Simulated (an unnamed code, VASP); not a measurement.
## Two plane-wave programs on InPd

Contents of INCAR:

```
SYSTEM = InPd
  ALGO = Fast
  EDIFF = 1E-6
  ENCUT = 520
  GGA = PE
  ISIF = 2
  ISMEAR = 0
  LASPH = .TRUE.
  LCHARG = .FALSE.
  LREAL = .FALSE.
  LWAVE = .FALSE.
  NBANDS = 18
  NELM = 80
  PREC = Accurate
  SIGMA = 0.15
```

File KPOINTS:

```
k-points
0
G
  14 14 14
  0 0 0
```

Contents of POSCAR:

```
InPd
1.0
    3.3052635960      0.0000000000      0.0000000000
    0.0000000000      3.3052635960      0.0000000000
    0.0000000000      0.0000000000      3.3052635960
In Pd
1 1
Direct
   -0.0215361663      0.0000000000      0.0000000000
    0.5232356657      0.5000000000      0.5000000000
```

Input for the unnamed code:

```yaml
crystal:
  lattice:
    - [3.305263596, 0.0, 0.0]
    - [0.0, 3.305263596, 0.0]
    - [0.0, 0.0, 3.305263596]
  atoms:
    - { symbol: In, position: [-0.0215361663, 0.0, 0.0] }
    - { symbol: Pd, position: [0.5232356657, 0.5, 0.5] }
basis:
  ecutwfc: 420
kpoints:
  mp_grid: { grid: [14, 14, 14] }
hamiltonian:
  xc: pbe
scf:
  occupations: { method: gaussian, width: 0.15 }
output:
  forces: true
  stress: true
  eigenvalues: true
```

Change from the starting cell: mode 4 frozen in at -0.077 Å, strain +e along z and -e/2 along x and y +0.0000.

Alike in both runs: task single point; functional PBE; k mesh 14 × 14 × 14; occupations gaussian, width 0.15 eV; no spin polarisation.

|  | VASP | unnamed code |
| --- | --- | --- |
| version | VASP 6.6.1 | unnamed code |
| potentials or method | VASP PAW PBE potentials, release 64 (In_d, Pd) | scalar-relativistic, plane waves, PAW |
| plane-wave cutoff (eV) | 520 | 420 |
| valence electrons in the cell | 23 | 31 |

```tsv
	VASP	unnamed code	unnamed code less VASP
gap on the k mesh at the Fermi level (eV)	none	none	-
pressure (GPa)	0.9	0.9	0.00
traceless stress, the component that is largest in VASP (GPa)	-0.51	-0.51	+0.004
rms of the force components (eV/Å)	0.304	0.299	-0.0045
```

Atom by atom the forces differ by 0.004 eV/Å (rms over components). A gap of «none» marks a metal or a gap that the smearing closes. VASP's potentials hold 23 valence electrons a cell and the unnamed code's 31, so a difference there can come from the potentials and not from the codes.

How long it took:

- unnamed code: 8 s of wall time on 1 thread of an Intel Xeon 6975P-C (Granite Rapids), started by `dft run input.yaml --threads 1 --pin off --max-ram 2048MiB --backend cpu --events-out ev --progress --plain --runs-dir out`.

Each run was timed once on a host shared with other jobs, which can slow it. A time includes anything else that the run computed. The unnamed code was a development build.
